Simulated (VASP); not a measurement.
# B2P2H2S9: single point with LDA

The system is B2P2H2S9, a slab with vacuum.

```
B P S H
1.0
     5.25824    0.00000    0.00000
     0.00000    5.81589    0.00000
     0.00000    0.00000   20.22813
B P S H
2 2 9 2
Direct
  0.50000 0.00000 0.04944
  0.95921 0.52637 0.25155
  0.00000 0.00000 0.04944
  0.45142 0.47845 0.25537
  0.69371 0.88198 0.40221
  0.18181 0.66843 0.30886
  0.72619 0.29486 0.29884
  0.34057 0.98833 0.41031
  0.19632 0.33477 0.19685
  0.73498 0.18560 0.10038
  0.26501 0.81441 0.10038
  0.72684 0.66222 0.19845
  0.41215 0.27325 0.47786
  0.43555 0.14398 0.53363
  0.70103 0.68841 0.45290
```

| Quantity | Value |
| --- | --- |
| Program | VASP 6.6.1 |
| Task | single point |
| Functional | LDA |
| Potentials or basis | VASP PAW LDA potentials, release 64 (B, P, S, H) |
| Cutoff | 420 eV |
| k mesh | 2 × 2 × 1 |
| Occupations | fermi-dirac, width 0.02 eV |
| Spin | no spin polarisation |
| Dipole correction | no |
| Further INCAR settings | ALGO = Normal; EDIFF = 1e-06; NBANDS = 49; NELMDL = -8 |

```
Largest force          : 3.117 eV/Å
Band gap on the k mesh : 0.02 eV (least direct gap 0.05 eV)
```

Forces in eV/Å, atoms in the order of the input:
```
B    0.049  0.013  2.163
B   -0.075 -2.267  0.051
P   -0.029 -0.004 -3.117
P    0.969  1.296 -0.265
S    0.850 -2.430  0.930
S    0.772  0.094  0.134
S    0.508  0.162  0.281
S    0.016  1.514  1.257
S   -0.983 -0.433 -0.254
S   -1.548 -0.684  0.564
S    1.468  0.648  0.562
S   -1.217  0.984 -0.163
S   -0.566 -0.480 -0.512
H   -0.059  0.013 -0.120
H   -0.154  1.572 -1.510
```

Levels at points of the mesh, in eV from the valence-band top:
| k point | band 32 | band 33 | band 34 | band 35 | band 36 | band 37 | band 38 | band 39 | band 40 | band 41 |
| --- | --- | --- | --- | --- | --- | --- | --- | --- | --- | --- |
| (0.00, 0.00, 0.00) | -1.92 | -1.42 | -1.25 | -1.09 | -0.08 | 0.02 | 1.49 | 1.87 | 2.14 | 2.74 |
| (0.50, 0.00, 0.00) | -1.61 | -1.49 | -1.39 | -1.26 | -0.78 | 0.62 | 0.72 | 1.33 | 1.76 | 1.87 |
| (0.00, 0.50, 0.00) | -1.72 | -1.40 | -1.12 | -0.97 | 0.00 | 0.05 | 1.58 | 1.91 | 2.59 | 2.73 |
| (0.50, 0.50, 0.00) | -1.79 | -1.71 | -1.28 | -1.27 | -0.75 | 0.75 | 0.82 | 1.11 | 1.86 | 1.92 |

Wall time 2.8 min on 1 thread of Intel Xeon 8481C, on a shared host, peak memory 0.41 GiB.

Caveat: the k points lie up to 0.60 Å⁻¹ apart; the atoms stand as in a frame of molecular dynamics; there is no dipole correction, which matters where the two faces differ; semilocal functionals underestimate gaps, and a narrow one can read as zero.
